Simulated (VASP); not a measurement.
# MgSe (Fm-3m) in VASP: notebook

Runs on MgSe. Level: PBEsol. Tasks: single point.

Everything below comes from runs of VASP 6.6.1. Logs are shortened: lines on timing, memory, paths and dates and some standing lists are left out, and cuts for length are marked.

### 1 The cell of the first run

The structure is cubic, space group Fm-3m (No. 225). Conventional cell: a = 5.377 Å, b = 5.377 Å, c = 5.377 Å, α = 90.00°, β = 90.00°, γ = 90.00°. Se (site symmetry m-3m) has 6 Mg at 2.69 Å within 3.5 Å. Within 3.5 Å of Mg (site symmetry m-3m) lie 6 Se at 2.69 Å.

### 2 Single point, PBEsol

Contents of INCAR:

```
  PREC = Accurate
  ENCUT = 600
  EDIFF = 1E-6
  ISMEAR = -1
  SIGMA = 0.05
  LREAL = F
  LASPH = T
  NELM = 120
  ALGO = Normal
  ISIF = 2
  LWAVE = F
  LCHARG = F
  GGA = PS
  NBANDS = 11
  GGA_COMPAT = F
```

Contents of KPOINTS:

```
regular mesh
0
Gamma
  8 8 8
```

Contents of POSCAR:

```
MgSe
1.0
    0.0000000000      2.6886644034      2.6886644034
    2.6886644034      0.0000000000      2.6886644034
    2.6886644034      2.6886644034      0.0000000000
Se Mg
1 1
Direct
    0.5000000000      0.5000000000      0.5000000000
    0.0000000000      0.0000000000      0.0000000000
```

Potentials or basis: VASP PAW PBE potentials, release 64 (Se, Mg).

On the command line:

```
$ cat potpaw_PBE.64/Se/POTCAR potpaw_PBE.64/Mg/POTCAR > POTCAR
$ mpirun -np 1 vasp_std > vasp.out
```

OUTCAR:

```text
PREC = Accurate
   ENCUT = 600
   EDIFF = 1E-6
   ISMEAR = -1
   LREAL = F
   LASPH = T
   NELM = 120
   ISIF = 2
   GGA = PS

 ion  position               nearest neighbor table
   1  0.500  0.500  0.500-   2 2.69   2 2.69   2 2.69   2 2.69   2 2.69   2 2.69
   2  0.000  0.000  0.000-   1 2.69   1 2.69   1 2.69   1 2.69   1 2.69   1 2.69

  LATTYP: Found a face centered cubic cell.
 ALAT       =     5.3773288068

  Lattice vectors:

 A1 = (   0.0000000000,   2.6886644034,   2.6886644034)
 A2 = (   2.6886644034,   0.0000000000,   2.6886644034)
 A3 = (   2.6886644034,   2.6886644034,   0.0000000000)

Analysis of symmetry for initial positions (statically):
=====================================================================
 Subroutine PRICEL returns:
 Original cell was already a primitive cell.

 Routine SETGRP: Setting up the symmetry group for a
 face centered cubic supercell.

 Subroutine GETGRP returns: Found 48 space group operations
 (whereof 48 operations were pure point group operations)
 out of a pool of 48 trial point group operations.

The static configuration has the point symmetry O_h .

Analysis of symmetry for dynamics (positions and initial velocities):
=====================================================================
 Subroutine PRICEL returns:
 Original cell was already a primitive cell.

 Routine SETGRP: Setting up the symmetry group for a
 face centered cubic supercell.

 Subroutine GETGRP returns: Found 48 space group operations
 (whereof 48 operations were pure point group operations)
 out of a pool of 48 trial point group operations.

The dynamic configuration has the point symmetry O_h .

 Subroutine INISYM returns: Found 48 space group operations
 (whereof 48 operations are pure point group operations),
 and found     1 'primitive' translations

----------------------------------------------------------------------------------------

                                     Primitive cell

  volume of cell :      38.8723

  direct lattice vectors                    reciprocal lattice vectors
     0.000000000  2.688664403  2.688664403    -0.185965939  0.185965939  0.185965939
     2.688664403  0.000000000  2.688664403     0.185965939 -0.185965939  0.185965939
     2.688664403  2.688664403  0.000000000     0.185965939  0.185965939 -0.185965939

  length of vectors
     3.802345664  3.802345664  3.802345664     0.322102455  0.322102455  0.322102455

[... 86 lines left out ...]
   ISIF   =      2    stress and relaxation
   ISYM   =      2    0-nonsym 1-usesym 2-fastsym
   POTIM  = 0.5000    time-step for ionic-motion
   TEBEG  =    0.0;   TEEND  =   0.0 temperature during run
   PSTRESS=    0.0 pullay stress
   NELECT =       8.0000    total number of electrons
   NUPDOWN=      -1.0000    fix difference up-down
   EMIN   =  10.00;   EMAX   =-10.00  energy-range for DOS
   EFERMI =   0.00;   METHOD = LEGACY
   ISMEAR =    -1;   SIGMA  =   0.05  broadening in eV -4-tet -1-fermi 0-gaus
   EFERMI_NEDOS =   21; number of points for ismear=-14 and -15
   IALGO  =     38    algorithm
   IMIX   =      4    mixing-type and parameters
     AMIX     =   0.40;   BMIX     =  1.00
     AMIX_MAG =   1.60;   BMIX_MAG =  1.00
  volume/ion in A,a.u.               =      19.44       131.16
  Fermi-wavevector in a.u.,A,eV,Ry     =   0.966551  1.826517 12.710853  0.934221
  Thomas-Fermi vector in A             =   2.096362
   LORBIT       =      0    0 simple, 1 ext, 2 COOP (PROOUT), +10 PAW based schemes
   GGA     = PS    functional components
   LHFCALC =     F    Hartree Fock is set to
   AEXX    =    0.0000 exact exchange contribution
   IVDW    =     0    specifies the selected vdW correction
   LEPSILON=     F    determine dielectric tensor
   LRPA    =     F    only Hartree local field effects (RPA)
 non-spin polarized calculation
  energy-cutoff  :      600.00
  volume of cell :       38.87
 maximum number of plane-waves:      1316
   NGX = 15   NGY = 15   NGZ = 15

 number of electron       8.0000000 magnetization

 Free energy of the ion-electron system (eV)
  ---------------------------------------------------
  ext. energy  EPLUGINS =         0.00000000
  ---------------------------------------------------
  free energy    TOTEN  =        -8.09301211 eV

  energy without entropy =       -8.09301211  energy(sigma->0) =       -8.09301211

 E-fermi :   4.4200     XC(G=0):  -9.7865

 val. band max:        3.4969170775   @ k =   0.0000   0.0000   0.0000
 cond. band min:       5.3232361228   @ k =   0.5000   0.5000   0.0000
 fundamental gap:      1.8263190453
 Fermi energy:         4.4199731100

 k-point     1 :       0.0000    0.0000    0.0000
  band No.  band energies     occupation
      1      -9.7103      2.00000
      2       3.4969      2.00000
      3       3.4969      2.00000
      4       3.4969      2.00000
      5       6.2772      0.00000
      6      10.8110      0.00000
      7      10.8110      0.00000
      8      10.8110      0.00000
      9      13.5094      0.00000
     10      13.5094      0.00000
     11      14.3362      0.00000
[... 309 lines left out ...]
 k-point    24 :      -0.3750    0.2500    0.1250
  band No.  band energies     occupation
      1      -8.2925      2.00000
      2      -1.1923      2.00000
      3       1.1011      2.00000
      4       2.1829      2.00000
      5       8.2900      0.00000
      6       8.9059      0.00000
      7      11.3445      0.00000
      8      12.6933      0.00000
      9      14.6396      0.00000
     10      15.4954      0.00000
     11      17.7156      0.00000

 [... further k-points ...]

------------------------ aborting loop because EDIFF is reached ----------------------------------------

  FORCE on cell =-STRESS in cart. coord.  units (eV):
  Direction    XX          YY          ZZ          XY          YZ          ZX
  --------------------------------------------------------------------------------------
  -------------------------------------------------------------------------------------
  Total        0.6765222      0.6765222      0.6765222      0.0000000      0.0000000     -0.0000000
  in kB       27.8838581     27.8838581     27.8838581      0.0000000      0.0000000     -0.0000000
  external PRESSURE =      27.8838581 kB  Pullay stress =       0.0000000 kB

 VOLUME and BASIS-vectors are now :
 -----------------------------------------------------------------------------
  energy-cutoff  :      600.00
  volume of cell :       38.87
      direct lattice vectors                 reciprocal lattice vectors
     0.000000000  2.688664403  2.688664403    -0.185965939  0.185965939  0.185965939
     2.688664403  0.000000000  2.688664403     0.185965939 -0.185965939  0.185965939
     2.688664403  2.688664403  0.000000000     0.185965939  0.185965939 -0.185965939

 POSITION                                       TOTAL-FORCE (eV/Angst)
 -----------------------------------------------------------------------------------
      2.68866      2.68866      2.68866         0.000000      0.000000     -0.000000
      0.00000      0.00000      0.00000        -0.000000     -0.000000      0.000000
 -----------------------------------------------------------------------------------
    total drift:                               -0.000000     -0.000000      0.000000

  FREE ENERGIE OF THE ION-ELECTRON SYSTEM (eV)
  ---------------------------------------------------
  free  energy   TOTEN  =        -8.0930121121 eV

  energy  without entropy=       -8.0930121117  energy(sigma->0) =       -8.09301211
```

It took 28 s on 1 thread of Intel Xeon 8259CL, shared host; peak memory 0.17 GiB.

What came out:

```
Free energy            : -8.0930 eV
Pressure               : 2.8 GPa
Band gap on the k mesh : 1.83 eV (least direct gap 2.78 eV)
```

Caveat: the PAW data sets were made with another functional, which shifts forces and pressure a little. A k mesh can miss the band edges.

### 3 Single point, PBEsol

This run uses another cell than the first one, of 19.84 Å³/atom.

INCAR is that of step 2.

Contents of KPOINTS:

```
Automatic mesh
0
Gamma
  8 8 8
```

Contents of POSCAR:

```
MgSe
1.0
    0.0000000000      2.7072075025      2.7072075025
    2.7072075025      0.0000000000      2.7072075025
    2.7072075025      2.7072075025      0.0000000000
Se Mg
1 1
Direct
    0.5000000000      0.5000000000      0.5000000000
    0.0000000000      0.0000000000      0.0000000000
```

Potentials or basis: VASP PAW PBE potentials, release 64 (Se, Mg).

On the command line:

```
$ cat potpaw_PBE.64/Se/POTCAR potpaw_PBE.64/Mg/POTCAR > POTCAR
$ mpirun -np 1 vasp_std > vasp.out
```

Wall time 24 s (1 thread of Intel Xeon 8259CL, shared host); peak memory 0.18 GiB.

The run converged. Its results:

| Item | Value |
| --- | --- |
| Free energy | -8.1032 eV |
| Pressure | 1.3 GPa |
| Band gap on the k mesh | 1.79 eV (least direct gap 2.64 eV) |

Levels at points of the mesh, in eV from the valence-band top:
```tsv
k point	band 2	band 3	band 4	band 5	band 6	band 7
(0.00, 0.00, 0.00)	0.00	0.00	0.00	2.64	7.32	7.32
(0.50, 0.00, 0.00)	-5.11	-0.61	-0.61	3.73	6.07	6.07
(0.50, 0.50, 0.00)	-4.43	-1.86	-1.86	1.79	3.78	11.84
```

Caveat: the PAW data sets were made with another functional, which shifts forces and pressure a little.

### 4 Single point, PBEsol

This run uses another cell than the first one, of 20.65 Å³/atom.

Contents of INCAR:

```
SYSTEM = MgSe
PREC = Accurate ; ENCUT = 600
EDIFF = 1E-6 ; ISMEAR = -1
SIGMA = 0.05 ; LREAL = .FALSE.
LASPH = .TRUE. ; NELM = 120
ALGO = Normal ; ISIF = 2
LWAVE = .FALSE. ; LCHARG = .FALSE.
GGA = PS ; NBANDS = 11
GGA_COMPAT = .FALSE.
```

Contents of KPOINTS:

```
Automatic mesh
0
G
  8 8 8
  0 0 0
```

Contents of POSCAR:

```
MgSe
1.0
    0.0000000000      2.7435501949      2.7435501949
    2.7435501949      0.0000000000      2.7435501949
    2.7435501949      2.7435501949      0.0000000000
Se Mg
1 1
Direct
    0.5000000000      0.5000000000      0.5000000000
    0.0000000000      0.0000000000      0.0000000000
```

On the command line:

```
$ cat potpaw_PBE.64/Se/POTCAR potpaw_PBE.64/Mg/POTCAR > POTCAR
$ mpirun -np 1 vasp_std > vasp.out
```

It took 23 s on 1 thread of Intel Xeon 8259CL, shared host; peak memory 0.18 GiB.

Results (log left out):

```
Free energy            : -8.1025 eV
Pressure               : -1.3 GPa
Band gap on the k mesh : 1.73 eV (least direct gap 2.37 eV)
```

Levels at points of the mesh, in eV from the valence-band top:
```
           k point  band 1  band 2  band 3  band 4  band 5  band 6  band 7  band 8
(0.00, 0.00, 0.00)  -12.86    0.00    0.00    0.00    2.37    7.34    7.34    7.34
(0.50, 0.00, 0.00)  -11.78   -4.89   -0.57   -0.57    3.68    6.02    6.02    8.44
(0.50, 0.50, 0.00)  -11.47   -4.21   -1.76   -1.76    1.73    3.90   11.45   11.93
```

Caveat: the PAW data sets were made with another functional, which shifts forces and pressure a little. Expect the measured gap to be larger: semilocal functionals such as PBEsol lack the derivative discontinuity.

### 5 Single point, PBEsol

This run uses another cell than the first one, of 21.06 Å³/atom.

Contents of INCAR:

```
SYSTEM = MgSe
PREC     = Accurate       ! precision mode
ENCUT    = 600            ! plane-wave cutoff, eV
EDIFF    = 1E-6           ! SCF threshold, eV
ISMEAR   = -1             ! smearing method
SIGMA    = 0.05           ! smearing width, eV
LREAL    = .False.        ! projectors in reciprocal space
LASPH    = .True.         ! aspherical terms in the spheres
NELM     = 120            ! most SCF steps
ALGO     = Normal         ! electronic algorithm
ISIF     = 2              ! what is computed and relaxed
LWAVE    = .False.        ! write WAVECAR
LCHARG   = .False.        ! write CHGCAR
GGA      = PS             ! functional
NBANDS   = 11             ! bands
GGA_COMPAT= .False.
```

Contents of KPOINTS:

```
regular mesh
0
Gamma
  8 8 8
  0 0 0
```

Contents of POSCAR:

```
MgSe
1.0
    0.0000000000      2.7613659551      2.7613659551
    2.7613659551      0.0000000000      2.7613659551
    2.7613659551      2.7613659551      0.0000000000
Se Mg
1 1
Direct
    0.5000000000      0.5000000000      0.5000000000
    0.0000000000      0.0000000000      0.0000000000
```

Potentials or basis: VASP PAW PBE potentials, release 64 (Se, Mg).

On the command line:

```
$ cat potpaw_PBE.64/Se/POTCAR potpaw_PBE.64/Mg/POTCAR > POTCAR
$ mpirun -np 1 vasp_std > vasp.out
```

OUTCAR:

```text
SYSTEM = MgSe
   PREC = Accurate
   ENCUT = 600
   EDIFF = 1E-6
   ISMEAR = -1
   LREAL = .False.
   LASPH = .True.
   NELM = 120
   ISIF = 2
   GGA = PS

 ion  position               nearest neighbor table
   1  0.500  0.500  0.500-   2 2.76   2 2.76   2 2.76   2 2.76   2 2.76   2 2.76
   2  0.000  0.000  0.000-   1 2.76   1 2.76   1 2.76   1 2.76   1 2.76   1 2.76

  LATTYP: Found a face centered cubic cell.
 ALAT       =     5.5227319102

  Lattice vectors:

 A1 = (   0.0000000000,   2.7613659551,   2.7613659551)
 A2 = (   2.7613659551,   0.0000000000,   2.7613659551)
 A3 = (   2.7613659551,   2.7613659551,   0.0000000000)

Analysis of symmetry for initial positions (statically):
=====================================================================
 Subroutine PRICEL returns:
 Original cell was already a primitive cell.

 Routine SETGRP: Setting up the symmetry group for a
 face centered cubic supercell.

 Subroutine GETGRP returns: Found 48 space group operations
 (whereof 48 operations were pure point group operations)
 out of a pool of 48 trial point group operations.

The static configuration has the point symmetry O_h .

Analysis of symmetry for dynamics (positions and initial velocities):
=====================================================================
 Subroutine PRICEL returns:
 Original cell was already a primitive cell.

 Routine SETGRP: Setting up the symmetry group for a
 face centered cubic supercell.

 Subroutine GETGRP returns: Found 48 space group operations
 (whereof 48 operations were pure point group operations)
 out of a pool of 48 trial point group operations.

The dynamic configuration has the point symmetry O_h .

 Subroutine INISYM returns: Found 48 space group operations
 (whereof 48 operations are pure point group operations),
 and found     1 'primitive' translations

----------------------------------------------------------------------------------------
[... 118 lines left out ...]
   GGA     = PS    functional components
   LHFCALC =     F    Hartree Fock is set to
   AEXX    =    0.0000 exact exchange contribution
   IVDW    =     0    specifies the selected vdW correction
   LEPSILON=     F    determine dielectric tensor
   LRPA    =     F    only Hartree local field effects (RPA)
 non-spin polarized calculation
  energy-cutoff  :      600.00
  volume of cell :       42.11
 maximum number of plane-waves:      1424
   NGX = 15   NGY = 15   NGZ = 15

 number of electron       8.0000000 magnetization

 Free energy of the ion-electron system (eV)
  ---------------------------------------------------
  ext. energy  EPLUGINS =         0.00000000
  ---------------------------------------------------
  free energy    TOTEN  =        -8.09287962 eV

  energy without entropy =       -8.09287962  energy(sigma->0) =       -8.09287962

 E-fermi :   3.6924     XC(G=0):  -9.4622

 val. band max:        2.8193817692   @ k =   0.0000   0.0000   0.0000
 cond. band min:       4.5185724305   @ k =   0.5000   0.5000   0.0000
 fundamental gap:      1.6991906614
 Fermi energy:         3.6923949022

 k-point     1 :       0.0000    0.0000    0.0000
  band No.  band energies     occupation
      1      -9.9395      2.00000
      2       2.8194      2.00000
      3       2.8194      2.00000
      4       2.8194      2.00000
      5       5.0662      0.00000
      6      10.1633      0.00000
      7      10.1633      0.00000
      8      10.1633      0.00000
      9      12.6885      0.00000
     10      12.6885      0.00000
     11      13.5611      0.00000
[... 309 lines left out ...]
 k-point    24 :      -0.3750    0.2500    0.1250
  band No.  band energies     occupation
      1      -8.7460      2.00000
      2      -1.4584      2.00000
      3       0.6801      2.00000
      4       1.6620      2.00000
      5       7.4272      0.00000
      6       8.0662      0.00000
      7      10.3888      0.00000
      8      11.6241      0.00000
      9      13.6457      0.00000
     10      14.2386      0.00000
     11      16.6176      0.00000

 [... further k-points ...]

------------------------ aborting loop because EDIFF is reached ----------------------------------------

  FORCE on cell =-STRESS in cart. coord.  units (eV):
  Direction    XX          YY          ZZ          XY          YZ          ZX
  --------------------------------------------------------------------------------------
  -------------------------------------------------------------------------------------
  Total       -0.6444157     -0.6444157     -0.6444157      0.0000000      0.0000000     -0.0000000
  in kB      -24.5174220    -24.5174220    -24.5174220      0.0000000      0.0000000     -0.0000000
  external PRESSURE =     -24.5174220 kB  Pullay stress =       0.0000000 kB

 VOLUME and BASIS-vectors are now :
 -----------------------------------------------------------------------------
  energy-cutoff  :      600.00
  volume of cell :       42.11
      direct lattice vectors                 reciprocal lattice vectors
     0.000000000  2.761365955  2.761365955    -0.181069807  0.181069807  0.181069807
     2.761365955  0.000000000  2.761365955     0.181069807 -0.181069807  0.181069807
     2.761365955  2.761365955  0.000000000     0.181069807  0.181069807 -0.181069807

 POSITION                                       TOTAL-FORCE (eV/Angst)
 -----------------------------------------------------------------------------------
      2.76137      2.76137      2.76137        -0.000000     -0.000000      0.000000
      0.00000      0.00000      0.00000         0.000000      0.000000     -0.000000
 -----------------------------------------------------------------------------------
    total drift:                               -0.000000     -0.000000      0.000000

  FREE ENERGIE OF THE ION-ELECTRON SYSTEM (eV)
  ---------------------------------------------------
  free  energy   TOTEN  =        -8.0928796240 eV

  energy  without entropy=       -8.0928796225  energy(sigma->0) =       -8.09287962
```

stdout:

```text
POSCAR found type information on POSCAR SeMg
 POSCAR found :  2 types and       2 ions
 scaLAPACK will be used
 -----------------------------------------------------------------------------
|                                                                             |
|                                                                             |
|     You enforced a specific xc type in the INCAR file but a different       |
|     I HOPE YOU KNOW WHAT YOU ARE DOING!                                     |
|                                                                             |
 -----------------------------------------------------------------------------

 LDA part: xc-table for (Slater+PW92), standard interpolation
 POSCAR, INCAR and KPOINTS ok, starting setup
 FFT: planning ... GRIDC
 FFT: planning ... GRID_SOFT
 FFT: planning ... GRID
 WAVECAR not read
 entering main loop
```

Wall time 24 s (1 thread of Intel Xeon 8259CL, shared host); peak memory 0.18 GiB.

Results:

| Property | Result |
| --- | --- |
| Free energy | -8.0929 eV |
| Pressure | -2.5 GPa |
| Band gap on the k mesh | 1.70 eV (least direct gap 2.25 eV) |

Caveat: the PAW data sets were made with another functional, which shifts forces and pressure a little. A k mesh can miss the band edges.

(Continued in part 2 of 2.)
